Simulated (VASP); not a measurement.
A run of VASP 6.6.1 is set up as follows.

File INCAR:

```
SYSTEM = CuNi2
  ALGO = Normal
  EDIFF = 1E-7
  ENCUT = 520
  GGA = PE
  ISIF = 2
  ISMEAR = 0
  ISPIN = 2
  LASPH = .True.
  LCHARG = .True.
  LELF = .True.
  LMAXMIX = 4
  LORBIT = 11
  LREAL = .False.
  LVHAR = .True.
  LWAVE = .False.
  MAGMOM = 0 0 2 2 2 2
  NBANDS = 44
  NELM = 150
  PREC = Accurate
  SIGMA = 0.1
```

File KPOINTS:

```
k-points
0
Gamma
  6 6 4
  0 0 0
```

File POSCAR:

```
CuNi2
1.0
    4.3331786378      0.0000000000      0.0000000000
   -2.1665893189      3.7526427795      0.0000000000
    0.0000000000      0.0000000000      4.1387468225
Cu Ni
2 4
Direct
    0.3333333333      0.6666666667      0.5000000000
    0.6666666667      0.3333333333      0.5000000000
    0.0000000000      0.6717000176      0.0000000000
    0.6717000176      0.0000000000      0.0000000000
    0.3282999824      0.3282999824      0.0000000000
    0.0000000000      0.0000000000      0.5000000000
```

Potentials or basis: VASP PAW PBE potentials, release 64 (Cu, Ni).

The run is started by

```console
$ cat potpaw_PBE.64/Cu/POTCAR potpaw_PBE.64/Ni/POTCAR > POTCAR
$ mpirun -np 1 vasp_std > vasp.out
```

(1) Predict the pressure.

(2) What does it give for the site moments?

Answers

(1) 0.2 GPa.

(2) Cu +0.00; Ni +0.43, +0.36 (each value once) μB.

Caveat: the k points lie up to 0.38 Å⁻¹ apart.

Cost: the PBE single point behind this (6 atoms in its input) needed 2.2 min (wall time) on one MPI rank of Intel Xeon Platinum 8259CL (Skylake/Cascade Lake). The host was shared with other jobs.
